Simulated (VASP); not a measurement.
# SiO2 (Fddd) in VASP: further runs

The runs below take SiO2 through relaxation of cell and atoms, relaxation of shape and atoms at fixed volume, with PBE.

Program: VASP 6.6.1. These are calculated values, not measurements. Logs are shortened: lines on timing, memory, paths and dates and some standing lists are left out, and cuts for length are marked.

**1. The cell of the first run**

The structure is orthorhombic, space group Fddd (No. 70). The conventional cell has a = 4.714 Å, b = 9.433 Å, c = 14.716 Å, α = 90.00°, β = 90.00°, γ = 90.00°. Within 2.1 Å of Si (site symmetry 2) lie 4 O at 1.60 to 1.62 Å. O (site symmetry -1) has 2 Si at 1.60 Å within 2.1 Å. Within 2.2 Å of O (site symmetry 2) lie 2 Si at 1.62 Å.

**2. Relaxation of cell and atoms, PBE, target pressure 3 GPa, at which the enthalpy is minimised**

Input file INCAR:

```
ALGO = Normal ; EDIFF = 1E-6
EDIFFG = -0.008 ; ENCUT = 600
GGA = PE ; IBRION = 2
ISIF = 3 ; ISMEAR = 0
LASPH = True ; LCHARG = False
LREAL = False ; LWAVE = False
NELM = 60 ; NSW = 70
PREC = Accurate ; PSTRESS = 30.0
SIGMA = 0.02
```

Input file KPOINTS:

```
k-points
0
Gamma
  6 6 6
```

Input file POSCAR:

```
SiO2
1.0
    0.0000000000      4.7164305091      7.3581435451
    2.3571039015      0.0000000000      7.3581435451
    2.3571039015      4.7164305091      0.0000000000
Si O
4 8
Direct
    0.5631578757      0.5631578757      0.9368421243
    0.3131578757      0.3131578757      0.6868421243
    0.6868421243      0.6868421243      0.3131578757
    0.9368421243      0.9368421243      0.5631578757
    0.6250000000      0.1250000000      0.6250000000
    0.6250000000      0.6250000000      0.1250000000
    0.6250000000      0.6250000000      0.6250000000
    0.1250000000      0.6250000000      0.6250000000
    0.1862134379      0.8137865621      0.1862134379
    0.8137865621      0.1862134379      0.8137865621
    0.4362134379      0.0637865621      0.4362134379
    0.0637865621      0.4362134379      0.0637865621
```

Potentials or basis: VASP PAW PBE potentials, release 64 (Si, O).

On the command line:

```
> cat potpaw_PBE.64/Si/POTCAR potpaw_PBE.64/O/POTCAR > POTCAR
> mpirun -np 1 vasp_std > vasp.out
```

OUTCAR:

```text
EDIFF = 1E-6
   EDIFFG = -0.008
   ENCUT = 600
   GGA = PE
   IBRION = 2
   ISIF = 3
   ISMEAR = 0
   LASPH = True
   LREAL = False
   NELM = 60
   NSW = 70
   PREC = Accurate
   PSTRESS = 30.0

 ion  position               nearest neighbor table
   1  0.563  0.563  0.937-   6 1.60   7 1.60   9 1.62  10 1.62   4 3.00   4 3.00
   2  0.313  0.313  0.687-   5 1.60   8 1.60  11 1.62  12 1.62   3 3.00   3 3.00
   3  0.687  0.687  0.313-   6 1.60   7 1.60  11 1.62  12 1.62   2 3.00   2 3.00
   4  0.937  0.937  0.563-   5 1.60   8 1.60   9 1.62  10 1.62   1 3.00   1 3.00
   5  0.625  0.125  0.625-   2 1.60   4 1.60
   6  0.625  0.625  0.125-   1 1.60   3 1.60
   7  0.625  0.625  0.625-   1 1.60   3 1.60
   8  0.125  0.625  0.625-   2 1.60   4 1.60
   9  0.186  0.814  0.186-   1 1.62   4 1.62
  10  0.814  0.186  0.814-   1 1.62   4 1.62
  11  0.436  0.064  0.436-   2 1.62   3 1.62
  12  0.064  0.436  0.064-   2 1.62   3 1.62

  LATTYP: Found a face centered orthorhombic cell.
 ALAT       =     4.7142078030
 B/A-ratio  =     2.0009429818
 C/A-ratio  =     3.1216882465

  Lattice vectors:

 A1 = (   0.0000000000,   4.7164305091,   7.3581435451)
 A2 = (   2.3571039015,   0.0000000000,   7.3581435451)
 A3 = (   2.3571039015,   4.7164305091,   0.0000000000)

Analysis of symmetry for initial positions (statically):
=====================================================================
 Subroutine PRICEL returns:
 Original cell was already a primitive cell.

 Routine SETGRP: Setting up the symmetry group for a
 face centered orthorhombic supercell.

 Subroutine GETGRP returns: Found  8 space group operations
 (whereof  4 operations were pure point group operations)
 out of a pool of  8 trial point group operations.

The static configuration has the point symmetry D_2 .
 The point group associated with its full space group is D_2h.

Analysis of symmetry for dynamics (positions and initial velocities):
=====================================================================
 Subroutine PRICEL returns:
 Original cell was already a primitive cell.

 Routine SETGRP: Setting up the symmetry group for a
 face centered orthorhombic supercell.

 Subroutine GETGRP returns: Found  8 space group operations
 (whereof  4 operations were pure point group operations)
 out of a pool of  8 trial point group operations.

The dynamic configuration has the point symmetry D_2 .
 The point group associated with its full space group is D_2h.

 Subroutine INISYM returns: Found  8 space group operations
 (whereof  4 operations are pure point group operations),
 and found     1 'primitive' translations

----------------------------------------------------------------------------------------

                                     Primitive cell

  volume of cell :     163.6027

  direct lattice vectors                    reciprocal lattice vectors
     0.000000000  4.716430509  7.358143545    -0.212124718  0.106012375  0.067951923
     2.357103901  0.000000000  7.358143545     0.212124718 -0.106012375  0.067951923
     2.357103901  4.716430509  0.000000000     0.212124718  0.106012375 -0.067951923

  length of vectors
     8.739965285  7.726462013  5.272632696     0.246683975  0.246683975  0.246683975

  position of ions in fractional coordinates (direct lattice)
     0.563157876  0.563157876  0.936842124
     0.313157876  0.313157876  0.686842124
     0.686842124  0.686842124  0.313157876
     0.936842124  0.936842124  0.563157876
     0.625000000  0.125000000  0.625000000
     0.625000000  0.625000000  0.125000000
     0.625000000  0.625000000  0.625000000
     0.125000000  0.625000000  0.625000000
     0.186213438  0.813786562  0.186213438
     0.813786562  0.186213438  0.813786562
     0.436213438  0.063786562  0.436213438
     0.063786562  0.436213438  0.063786562

  ion indices of the primitive-cell ions
   primitive index   ion index
                 1           1
                 2           2
                 3           3
                 4           4
                 5           5
                 6           6
                 7           7
                 8           8
                 9           9
                10          10
                11          11
                12          12

----------------------------------------------------------------------------------------

 KPOINTS: k-points

Automatic generation of k-mesh.
 Grid dimensions read from file:
 generate k-points for:    6    6    6

 Generating k-lattice:

  Cartesian coordinates                     Fractional coordinates (reciprocal lattice)
    -0.035354120  0.017668729  0.011325320     0.166666667 -0.000000000 -0.000000000
     0.035354120 -0.017668729  0.011325320     0.000000000  0.166666667  0.000000000
     0.035354120  0.017668729 -0.011325320     0.000000000  0.000000000  0.166666667

  Length of vectors
     0.041113996  0.041113996  0.041113996

  Shift w.r.t. Gamma in fractional coordinates (k-lattice)
     0.000000000  0.000000000  0.000000000

 Subroutine IBZKPT returns following result:
 ===========================================

 Found     46 irreducible k-points:

 Following reciprocal coordinates:
            Coordinates               Weight
  0.000000  0.000000  0.000000      1.000000
  0.166667 -0.000000  0.000000      8.000000
  0.333333 -0.000000  0.000000      8.000000
  0.500000  0.000000  0.000000      4.000000
  0.166667  0.166667  0.000000      2.000000
  0.333333  0.166667  0.000000      8.000000
[... 16 lines left out ...]
 -0.166667  0.166667  0.166667      8.000000
  0.500000  0.333333  0.166667      4.000000
 [... further k-points ...]
   k-points           NKPTS =     46   k-points in BZ     NKDIM =     46   number of bands    NBANDS=     39
   number of dos      NEDOS =    301   number of ions     NIONS =     12
   total plane-waves  NPLWV = 188160
   dimension x,y,z NGX =    70 NGY =   64 NGZ =   42
   dimension x,y,z NGXF=   140 NGYF=  128 NGZF=   84
   ions per type =               4   8
   NGX,Y,Z   is equivalent  to a cutoff of  13.31, 13.77, 13.24 a.u.
   NGXF,Y,Z  is equivalent  to a cutoff of  26.63, 27.54, 26.49 a.u.
 SYSTEM =  unknown system
   PREC   = accura    normal or accurate (medium, high low for compatibility)
   ISTART =      0    job   : 0-new  1-cont  2-samecut
   ICHARG =      2    charge: 1-file 2-atom 10-const
   ISPIN  =      1    spin polarized calculation?
   LNONCOLLINEAR =      F non collinear calculations
   LSORBIT =      F    spin-orbit coupling
   LASPH  =      T    aspherical Exc in radial PAW
   ENCUT  =  600.0 eV  44.10 Ry    6.64 a.u.  17.46 15.43 10.53*2*pi/ulx,y,z
   NELM   =     60;   NELMIN=  2; NELMDL= -5     # of ELM steps
   EDIFF  = 0.1E-05   stopping-criterion for ELM
   LREAL  =      F    real-space projection
   EDIFFG = -.8E-02   stopping-criterion for IOM
   NSW    =     70    number of steps for IOM
   IBRION =      2    ionic relax: 0-MD 1-quasi-New 2-CG
   NFREE  =      1    steps in history (QN), initial steepest desc. (CG)
   ISIF   =      3    stress and relaxation
   ISYM   =      2    0-nonsym 1-usesym 2-fastsym
   POTIM  = 0.5000    time-step for ionic-motion
   TEBEG  =    0.0;   TEEND  =   0.0 temperature during run
   PSTRESS=   30.0 pullay stress
   NELECT =      64.0000    total number of electrons
   NUPDOWN=      -1.0000    fix difference up-down
   EMIN   =  10.00;   EMAX   =-10.00  energy-range for DOS
   EFERMI =   0.00;   METHOD = LEGACY
   ISMEAR =     0;   SIGMA  =   0.02  broadening in eV -4-tet -1-fermi 0-gaus
   EFERMI_NEDOS =   21; number of points for ismear=-14 and -15
   IALGO  =     38    algorithm
   IMIX   =      4    mixing-type and parameters
     AMIX     =   0.40;   BMIX     =  1.00
     AMIX_MAG =   1.60;   BMIX_MAG =  1.00
  volume/ion in A,a.u.               =      13.63        92.00
  Fermi-wavevector in a.u.,A,eV,Ry     =   1.197305  2.262578 19.504476  1.433539
  Thomas-Fermi vector in A             =   2.333223
   LORBIT       =      0    0 simple, 1 ext, 2 COOP (PROOUT), +10 PAW based schemes
   GGA     = PE    functional components
   LHFCALC =     F    Hartree Fock is set to
   AEXX    =    0.0000 exact exchange contribution
   IVDW    =     0    specifies the selected vdW correction
   LEPSILON=     F    determine dielectric tensor
   LRPA    =     F    only Hartree local field effects (RPA)
 conjugate gradient relaxation of ions
 non-spin polarized calculation
 Gauss-broadening in eV      SIGMA  =   0.02
  energy-cutoff  :      600.00
  volume of cell :      163.60
 maximum number of plane-waves:      5503
 NGX is ok and might be reduce to    70
   NGX = 35   NGY = 31   NGZ = 21

--------------------------------------- Ionic step        1  -------------------------------------------

 number of electron      63.9999997 magnetization

 Free energy of the ion-electron system (eV)
  ---------------------------------------------------
  ext. energy  EPLUGINS =         0.00000000
  ---------------------------------------------------
  free energy    TOTEN  =       -94.72151782 eV

  energy without entropy =      -94.72151782  energy(sigma->0) =      -94.72151782

------------------------ aborting loop because EDIFF is reached ----------------------------------------

  FORCE on cell =-STRESS in cart. coord.  units (eV):
  Direction    XX          YY          ZZ          XY          YZ          ZX
  --------------------------------------------------------------------------------------
  -------------------------------------------------------------------------------------
  Total        5.2334959      4.9451798      5.1344317      0.0000000      0.0000000      0.0000000
  in kB       51.2521460     48.4286372     50.2819999      0.0000000      0.0000000      0.0000000
  external PRESSURE =      19.9875944 kB  Pullay stress =      30.0000000 kB
[... 127 lines left out ...]
  energy  without entropy=      -94.7692670670  energy(sigma->0) =      -94.76926707

  enthalpy is  TOTEN    =       -91.6738963433 eV   P V=        3.0953707236

[... ionic steps 4 to 9 ...]

--------------------------------------- Ionic step       10  -------------------------------------------

 number of electron      64.0000000 magnetization

------------------------ aborting loop because EDIFF is reached ----------------------------------------
[... 91 lines left out ...]
--------------------------------------- Ionic step       12  -------------------------------------------

 number of electron      64.0000000 magnetization

 Free energy of the ion-electron system (eV)
  ---------------------------------------------------
  ext. energy  EPLUGINS =         0.00000000
  ---------------------------------------------------
  free energy    TOTEN  =       -94.75481563 eV

  energy without entropy =      -94.75481563  energy(sigma->0) =      -94.75481563

 E-fermi :   0.5829     XC(G=0):  -8.7185

 val. band max:        0.4376158176   @ k =   0.0000   0.0000   0.0000
 cond. band min:       6.1847544282   @ k =   0.0000   0.0000   0.0000
 fundamental gap:      5.7471386106
 Fermi energy:         0.5828586913

 k-point     1 :       0.0000    0.0000    0.0000
  band No.  band energies     occupation
      1     -18.9154      2.00000
      2     -18.0092      2.00000
      3     -17.9728      2.00000
      4     -16.9214      2.00000
      5     -16.8838      2.00000
      6     -16.7882      2.00000
[... 997 lines left out ...]
     38      10.1388      0.00000
     39      10.4203      0.00000

 [... further k-points ...]
[... 5 lines left out ...]
  --------------------------------------------------------------------------------------
  -------------------------------------------------------------------------------------
  Total        3.0453034      3.0308253      3.1315997      0.0000000      0.0000000      0.0000000
  in kB       29.7192883     29.5779953     30.5614584      0.0000000      0.0000000      0.0000000
  external PRESSURE =      -0.0470860 kB  Pullay stress =      30.0000000 kB
[... 31 lines left out ...]
  energy  without entropy=      -94.7548156322  energy(sigma->0) =      -94.75481563

  enthalpy is  TOTEN    =       -91.6807480076 eV   P V=        3.0740676246

 reached required accuracy - stopping structural energy minimisation
```

It took 88 min on 1 thread of Oxide Virtual Turin-like, shared host; peak memory 0.6 GiB.

Results:

```yaml
Free_energy: -94.7548 eV
Relaxed_volume: 13.68 Å³/atom
Relaxed_cell: a = 8.757 Å, b = 7.747 Å, c = 5.272 Å, α = 82.17°, β = 61.22°, γ = 36.61°
Space_group_after_relaxing_to_0.1_Å: Fddd (No. 70)
Energy_change_on_relaxing_the_run_minimises_the_enthalpy: -2.8 meV/atom
Ionic_steps: 12
Pressure_after_relaxing: 3.0 GPa
Largest_force_after_relaxing: 0.007 eV/Å
Band_gap_on_the_k_mesh: 5.75 eV
```

Forces in eV/Å, atoms in the order of the input:
```
Si   0.000  0.000 -0.005
Si   0.000  0.000 -0.005
Si   0.000  0.000  0.005
Si   0.000  0.000  0.005
O    0.000  0.000  0.000
O    0.000  0.000  0.000
O    0.000  0.000  0.000
O    0.000  0.000  0.000
O    0.000 -0.007  0.000
O    0.000  0.007  0.000
O    0.000 -0.007  0.000
O    0.000  0.007  0.000
```

Stress tensor (GPa, compression positive):
```
2.97 0.00 0.00
0.00 2.96 0.00
0.00 0.00 3.06
```

The path:
```csv
step,energy change (eV),largest force (eV/Å),pressure (GPa),volume (Å³)
1,0.0000,0.3562,5.00,163.60
2,-0.0631,0.2001,-0.27,167.66
3,-0.0477,0.1196,2.69,165.31
4,-0.0453,0.0952,2.71,165.00
5,-0.0407,0.1780,2.73,164.71
6,-0.0375,0.1108,2.84,164.45
7,-0.0296,0.0177,3.04,163.98
8,-0.0314,0.0108,3.01,164.08
9,-0.0316,0.0141,3.00,164.09
10,-0.0320,0.0058,3.00,164.11
11,-0.0332,0.0193,2.98,164.17
12,-0.0333,0.0072,3.00,164.17
```

Final structure:
```
Si O
1.0
     0.00000    4.71438    7.37939
     2.35954    0.00000    7.37939
     2.35954    4.71438    0.00000
Si O
4 8
Cartesian
  3.5393 7.0716 8.3071
  2.3595 4.7144 4.6174
  2.3595 4.7144 10.1414
  3.5393 7.0716 13.8311
  1.7697 5.8930 5.5345
  1.7697 3.5358 9.2242
  2.9494 5.8930 9.2242
  2.9494 3.5358 5.5345
  2.3595 1.7296 7.3794
  2.3595 7.6992 7.3794
  1.1798 4.0868 3.6897
  1.1798 0.6276 3.6897
```

Caveat: the cell is relaxed towards a set pressure, so the run minimises the enthalpy, not the energy. A k mesh can miss the band edges.

**3. Relaxation of shape and atoms at fixed volume, PBE (13.60 Å³/atom)**

This run uses another cell than the first one, of 13.60 Å³/atom.

Input file INCAR:

```
ALGO = Normal
EDIFF = 1E-7
EDIFFG = -0.01
ENCUT = 600
GGA = PE
IBRION = 2
ISIF = 4
ISMEAR = 0
LASPH = True
LCHARG = False
LREAL = False
LWAVE = False
NELM = 80
NSW = 50
PREC = Accurate
SIGMA = 0.02
```

KPOINTS is that of step 2.

POSCAR, as its differences from that of step 2:

```diff
@@ -2,5 +2,5 @@
 1.0
-    0.0000000000      4.7164305091      7.3581435451
-    2.3571039015      0.0000000000      7.3581435451
-    2.3571039015      4.7164305091      0.0000000000
+    0.0000000000      4.7128721944      7.3525921879
+    2.3553255826      0.0000000000      7.3525921879
+    2.3553255826      4.7128721944      0.0000000000
 Si O
```

Potentials or basis: VASP PAW PBE potentials, release 64 (Si, O).

On the command line:

```
> cat potpaw_PBE.64/Si/POTCAR potpaw_PBE.64/O/POTCAR > POTCAR
> mpirun -np 1 vasp_std > vasp.out
```

It took 1.7 h on 1 thread of Oxide Virtual Turin-like, shared host; peak memory 0.6 GiB.

It converged, with:

- Free energy: -94.7344 eV
- Energy gained by relaxing: 2.2 meV/atom
- Ionic steps: 10
- Pressure after relaxing: 3.7 GPa
- Largest force after relaxing: 0.009 eV/Å
- Band gap on the k mesh: 5.78 eV

Forces in eV/Å, atoms in the order of the input:
```
Si   0.000  0.000 -0.009
Si   0.000  0.000 -0.009
Si   0.000  0.000  0.009
Si   0.000  0.000  0.009
O    0.000  0.000  0.000
O    0.000  0.000  0.000
O    0.000  0.000  0.000
O    0.000  0.000  0.000
O    0.000 -0.007  0.000
O    0.000  0.007  0.000
O    0.000 -0.007  0.000
O    0.000  0.007  0.000
```

Stress tensor (GPa, compression positive):
```
3.67 0.00 0.00
0.00 3.76 0.00
0.00 0.00 3.76
```

The path:
```csv
step,energy change (eV),largest force (eV/Å),pressure (GPa),volume (Å³)
1,0.0000,0.3867,5.44,163.23
2,-0.0185,0.2437,4.48,163.23
3,-0.0200,0.3425,4.12,163.23
4,-0.0239,0.1677,3.47,163.23
5,-0.0255,0.0090,3.70,163.23
6,-0.0256,0.0033,3.71,163.23
7,-0.0259,0.0146,3.74,163.23
8,-0.0259,0.0190,3.74,163.23
9,-0.0259,0.0397,3.71,163.23
10,-0.0259,0.0089,3.73,163.23
```

Final structure:
```
Si O
1.0
     0.00000    4.70044    7.37355
     2.35484    0.00000    7.37355
     2.35484    4.70044    0.00000
Si O
4 8
Direct
  0.56275 0.56275 0.93725
  0.31275 0.31275 0.68725
  0.68725 0.68725 0.31275
  0.93725 0.93725 0.56275
  0.62500 0.12500 0.62500
  0.62500 0.62500 0.12500
  0.62500 0.62500 0.62500
  0.12500 0.62500 0.62500
  0.18274 0.81726 0.18274
  0.81726 0.18274 0.81726
  0.43274 0.06726 0.43274
  0.06726 0.43274 0.06726
```

Levels at points of the mesh, in eV from the valence-band top:
```csv
k point,band 29,band 30,band 31,band 32,band 33,band 34,band 35,band 36
"(0.00, 0.00, 0.00)",-0.54,-0.43,0.00,0.00,5.78,8.36,8.39,8.74
"(0.50, 0.00, 0.00)",-0.58,-0.53,-0.29,-0.24,8.25,8.81,8.92,9.59
"(0.50, 0.50, 0.00)",-0.60,-0.60,-0.13,-0.13,6.94,6.94,8.81,8.81
"(0.50, 0.00, 0.50)",-0.87,-0.87,-0.26,-0.26,7.87,7.87,9.54,9.54
"(0.00, 0.50, 0.50)",-0.88,-0.88,-0.12,-0.12,8.16,8.16,9.15,9.15
```

A k mesh can miss the band edges.
